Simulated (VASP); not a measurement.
# AlIn3As4 (P-43m) in VASP: a series of runs, part 2 of 2

VASP 6.6.1. Earlier steps stand in the parts before.

**4. Single point, PBE**

Contents of INCAR:

```
SYSTEM = AlIn3As4
PREC = Accurate
ENCUT = 520
EDIFF = 1E-6
ISMEAR = 0
SIGMA = 0.1
LREAL = .False.
LASPH = .True.
NELM = 60
ALGO = Normal
ISIF = 2
LWAVE = .False.
LCHARG = .False.
GGA = PE
NBANDS = 41
```

Contents of KPOINTS:

```
regular mesh
0
Gamma
  4 4 4
  0 0 0
```

Contents of POSCAR:

```
AlIn3As4
1.0
    6.0641743000      0.0000000000      0.0000000000
    0.0000000000      6.0641743000      0.0000000000
    0.0000000000      0.0000000000      6.0641743000
Al In As
1 3 4
Direct
    0.5000000000      0.5000000000      0.5000000000
    0.0000000000      0.0000000000      0.5000000000
    0.0000000000      0.5000000000      0.0000000000
    0.5000000000      0.0000000000      0.0000000000
    0.2610400000      0.2610400000      0.2610400000
    0.2610400000      0.7389600000      0.7389600000
    0.7389600000      0.2610400000      0.7389600000
    0.7389600000      0.7389600000      0.2610400000
```

Potentials or basis: VASP PAW PBE potentials, release 64 (Al, In_d, As).

Run with:

```console
$ cat potpaw_PBE.64/Al/POTCAR potpaw_PBE.64/In_d/POTCAR potpaw_PBE.64/As/POTCAR > POTCAR
$ mpirun -np 1 vasp_std > vasp.out
```

OUTCAR:

```text
SYSTEM = AlIn3As4
   PREC = Accurate
   ENCUT = 520
   EDIFF = 1E-6
   ISMEAR = 0
   LREAL = .False.
   LASPH = .True.
   NELM = 60
   ISIF = 2
   GGA = PE

 ion  position               nearest neighbor table
   1  0.500  0.500  0.500-   5 2.51   6 2.51   7 2.51   8 2.51
   2  0.000  0.000  0.500-   5 2.67   6 2.67   7 2.67   8 2.67
   3  0.000  0.500  0.000-   5 2.67   6 2.67   7 2.67   8 2.67
   4  0.500  0.000  0.000-   5 2.67   6 2.67   7 2.67   8 2.67
   5  0.261  0.261  0.261-   1 2.51   2 2.67   3 2.67   4 2.67
   6  0.261  0.739  0.739-   1 2.51   2 2.67   3 2.67   4 2.67
   7  0.739  0.261  0.739-   1 2.51   2 2.67   3 2.67   4 2.67
   8  0.739  0.739  0.261-   1 2.51   2 2.67   3 2.67   4 2.67

  LATTYP: Found a simple cubic cell.
 ALAT       =     6.0641743000

  Lattice vectors:

 A1 = (   6.0641743000,   0.0000000000,   0.0000000000)
 A2 = (   0.0000000000,   6.0641743000,   0.0000000000)
 A3 = (   0.0000000000,   0.0000000000,   6.0641743000)

Analysis of symmetry for initial positions (statically):
=====================================================================
 Subroutine PRICEL returns:
 Original cell was already a primitive cell.
[... 177 lines left out ...]
      1     -10.4617      2.00000
      2     -10.4617      2.00000
      3     -10.4617      2.00000
      4     -10.3258      2.00000
      5     -10.3258      2.00000
      6     -10.3258      2.00000
[... 429 lines left out ...]
     40       8.4285      0.00000
     41       8.8126      0.00000

------------------------ aborting loop because EDIFF is reached ----------------------------------------

  FORCE on cell =-STRESS in cart. coord.  units (eV):
  Direction    XX          YY          ZZ          XY          YZ          ZX
  --------------------------------------------------------------------------------------
  -------------------------------------------------------------------------------------
  Total        0.1736213      0.1736213      0.1736213      0.0000000      0.0000000      0.0000000
  in kB        1.2473795      1.2473795      1.2473795      0.0000000      0.0000000      0.0000000
  external PRESSURE =       1.2473795 kB  Pullay stress =       0.0000000 kB

 VOLUME and BASIS-vectors are now :
 -----------------------------------------------------------------------------
  energy-cutoff  :      520.00
  volume of cell :      223.01
      direct lattice vectors                 reciprocal lattice vectors
     6.064174300  0.000000000  0.000000000     0.164902912  0.000000000  0.000000000
     0.000000000  6.064174300  0.000000000     0.000000000  0.164902912  0.000000000
     0.000000000  0.000000000  6.064174300     0.000000000  0.000000000  0.164902912

 POSITION                                       TOTAL-FORCE (eV/Angst)
 -----------------------------------------------------------------------------------
      3.03209      3.03209      3.03209         0.000000     -0.000000      0.000000
      0.00000      0.00000      3.03209         0.000000     -0.000000      0.000000
      0.00000      3.03209      0.00000         0.000000     -0.000000      0.000000
      3.03209      0.00000      0.00000        -0.000000     -0.000000     -0.000000
      1.58299      1.58299      1.58299         0.000813      0.000813      0.000813
      1.58299      4.48118      4.48118         0.000813     -0.000813     -0.000813
      4.48118      1.58299      4.48118        -0.000813      0.000813     -0.000813
      4.48118      4.48118      1.58299        -0.000813     -0.000813      0.000813
 -----------------------------------------------------------------------------------
    total drift:                                0.000000      0.000000     -0.000000

  FREE ENERGIE OF THE ION-ELECTRON SYSTEM (eV)
  ---------------------------------------------------
  free  energy   TOTEN  =       -32.4437881588 eV

  energy  without entropy=      -32.4409462973  energy(sigma->0) =      -32.44236723
```

OSZICAR:

```text
N       E                     dE             d eps       ncg     rms          rms(c)
DAV:   1     0.538798504147E+03    0.53880E+03   -0.26688E+04   820   0.156E+03
DAV:   2     0.368016961127E+02   -0.50200E+03   -0.48124E+03   828   0.393E+02
DAV:   3    -0.297036804645E+02   -0.66505E+02   -0.64550E+02  1031   0.158E+02
DAV:   4    -0.333323971448E+02   -0.36287E+01   -0.36048E+01   982   0.362E+01
DAV:   5    -0.334800883415E+02   -0.14769E+00   -0.14756E+00  1127   0.742E+00    0.820E+00
DAV:   6    -0.325116881071E+02    0.96840E+00   -0.17163E+00  1114   0.134E+01    0.461E+00
DAV:   7    -0.324426508692E+02    0.69037E-01   -0.89691E-01  1261   0.429E+00    0.132E+00
DAV:   8    -0.324403667958E+02    0.22841E-02   -0.84304E-02  1218   0.259E+00    0.753E-01
DAV:   9    -0.324433505195E+02   -0.29837E-02   -0.13335E-02  1203   0.122E+00    0.197E-01
DAV:  10    -0.324434808904E+02   -0.13037E-03   -0.25998E-03  1243   0.539E-01    0.113E-01
DAV:  11    -0.324437808689E+02   -0.29998E-03   -0.77551E-04   990   0.120E-01    0.817E-02
DAV:  12    -0.324437835466E+02   -0.26777E-05   -0.26716E-05  1126   0.376E-02    0.204E-02
DAV:  13    -0.324437891289E+02   -0.55823E-05   -0.12100E-05   823   0.133E-02    0.920E-03
DAV:  14    -0.324437881588E+02    0.97009E-06   -0.31184E-06   808   0.100E-02
   1 F= -.32443788E+02 E0= -.32442367E+02  d E =-.284186E-02
```

It took 2 min on 1 thread of Oxide Virtual Turin-like, shared host; peak memory 0.32 GiB.

What came out:

- Free energy: -32.4438 eV
- Pressure: 0.1 GPa
- Band gap on the k mesh: 0.03 eV

Levels at points of the mesh, in eV from the valence-band top:
| k point | band 27 | band 28 | band 29 | band 30 | band 31 | band 32 | band 33 | band 34 | band 35 | band 36 |
| --- | --- | --- | --- | --- | --- | --- | --- | --- | --- | --- |
| (0.00, 0.00, 0.00) | -1.97 | -1.97 | 0.00 | 0.00 | 0.00 | 0.03 | 1.72 | 1.72 | 1.72 | 1.82 |
| (0.50, 0.00, 0.00) | -2.62 | -1.39 | -1.39 | -1.07 | -1.07 | 2.28 | 2.42 | 2.74 | 2.99 | 4.17 |
| (0.50, 0.50, 0.00) | -2.49 | -1.04 | -1.04 | -0.93 | -0.54 | 2.26 | 2.84 | 2.85 | 2.85 | 4.64 |
| (0.50, 0.50, 0.50) | -0.70 | -0.70 | -0.70 | -0.63 | -0.63 | 1.02 | 1.02 | 1.02 | 1.37 | 4.33 |

Caveat: the smearing spreads over this small gap; semilocal functionals underestimate gaps, and a narrow one can read as zero; spin-orbit coupling is left out, which moves the levels of the heavy elements.

**5. Overview**

| task | cell | k mesh | cutoff (eV) | gap on the mesh (eV) | pressure (GPa) |
| --- | --- | --- | --- | --- | --- |
| single point | as given | 6 × 6 × 6 | 520 | 0.03 | 0.1 |
| relaxation of cell and atoms | relaxed | 6 × 6 × 6 | 600 | 0.01 | 0.0 |
| single point | as given | 4 × 4 × 4 | 520 | 0.03 | 0.1 |

Alike in all rows: level PBE; potentials or basis VASP PAW PBE potentials, release 64 (Al, In_d, As); no spin polarisation; smearing gaussian 0.1 eV.

Caveats: semilocal functionals underestimate gaps, and a narrow one can read as zero; spin-orbit coupling is left out, which moves the levels of the heavy elements; the smearing spreads over this small gap (at least some runs).

Total energies depend on the potentials used, so only differences within one code and one set of settings carry meaning.
